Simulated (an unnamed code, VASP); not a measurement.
CaO: VASP beside the unnamed code

```xyz
4
Lattice="3.7772 0.0000 0.0000 -1.8886 3.2712 0.0000 0.0000 0.0000 5.1159" Properties=species:S:1:pos:R:3 pbc="T T T"
Ca    0.0000    2.1808    3.8369
Ca    1.8886    1.0904    1.2790
O     0.0000    2.1808    1.2790
O     1.8886    1.0904    3.8369
```

Alike in both runs: task single point; functional PBE; k mesh 9 × 9 × 6; occupations gaussian, width 0.05 eV; no spin polarisation.

```csv
,VASP,unnamed code
version,VASP 6.6.1,unnamed code
potentials or method,"VASP PAW PBE potentials, release 64 (Ca_sv, O)","scalar-relativistic, plane waves, PAW"
plane-wave cutoff (eV),520,520
valence electrons in the cell,32,32
```

The unnamed code gave:

| Quantity | Value |
| --- | --- |
| gap on the k mesh at the Fermi level (eV) | 3.52 |
| least direct gap on the mesh (eV) | 3.52 |
| pressure (GPa) | 7.4 |
| traceless stress, the component that is largest in VASP (GPa) | -10.75 |

Q: What did VASP give for the same quantities?

A: gap on the k mesh at the Fermi level (eV): 3.51; least direct gap on the mesh (eV): 3.51; pressure (GPa): 8.0; traceless stress, the component that is largest in VASP (GPa): -11.18.

Time and hardware:

- unnamed code: 7.1 s of wall time on 1 thread of an Arm Neoverse N1, started by `dft run input.yaml --threads 1 --pin off --max-ram 2048MiB --backend cpu --events-out ev --progress --plain --runs-dir out`.

Each run was timed once on a shared host, so it is rough. A time includes anything else that the run computed. The unnamed code was a development build.
